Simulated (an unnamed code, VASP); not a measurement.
# InFe2B in VASP and in the unnamed code

```
CELL_PARAMETERS angstrom
4.55400 0.00000 0.00000
0.00000 4.55400 0.00000
0.00000 0.00000 4.13051
ATOMIC_POSITIONS crystal
In 0.50000 0.50000 0.50000
Fe 0.50000 0.00000 0.00000
Fe 0.00000 0.50000 0.00000
B 0.00000 0.00000 0.00000
```

Alike in both runs: task relaxation of cell and atoms; functional PBE; k mesh 4 × 4 × 4; occupations gaussian, width 0.1 eV; collinear spin.

|  | VASP | unnamed code |
| --- | --- | --- |
| version | VASP 6.6.1 | unnamed code |
| potentials or method | VASP PAW PBE potentials, release 64 (In_d, Fe, B), cutoff 600 eV | scalar-relativistic, plane waves, PAW |
| valence electrons in the cell | 32 | 48 |

The unnamed code gave:

- gap on the k mesh at the Fermi level, each at its own relaxed structure (eV): none
- net moment per atom (μB): 0.78
- size of the moment on the site where the two differ most (μB): 1.58
- relaxed volume (Å³/atom): 14.58
- relaxed cell length with the largest relative difference (Å): 3.962

Problem. What did VASP give for the same quantities?

Solution. gap on the k mesh at the Fermi level, each at its own relaxed structure (eV): none; net moment per atom (μB): 0.78; size of the moment on the site where the two differ most (μB): 1.73; relaxed volume (Å³/atom): 14.59; relaxed cell length with the largest relative difference (Å): 3.953.

Site moments also hang on the region over which each program counts them. A gap of «none» marks a metal or a gap that the smearing closes. VASP's potentials hold 32 valence electrons a cell and the unnamed code's 48, so a difference there can come from the potentials and not from the codes.

The k mesh is coarse, so the values compare programs but aren't converged. Noted on VASP's run: the volume moved by over 15 %.

Run times:

- unnamed code: 109 s of wall time on 1 thread of an Intel Xeon at 2.5 GHz (Skylake/Cascade Lake), started by `dft run input.yaml --threads 1 --pin off --max-ram 2560MiB --backend cpu --events-out ev --progress --plain --runs-dir out`.

Each run was timed once on a shared host, so it is rough. The unnamed code's time covers its whole relaxation, of 7 steps. The unnamed code was a development build. These times show the scale of the cost.
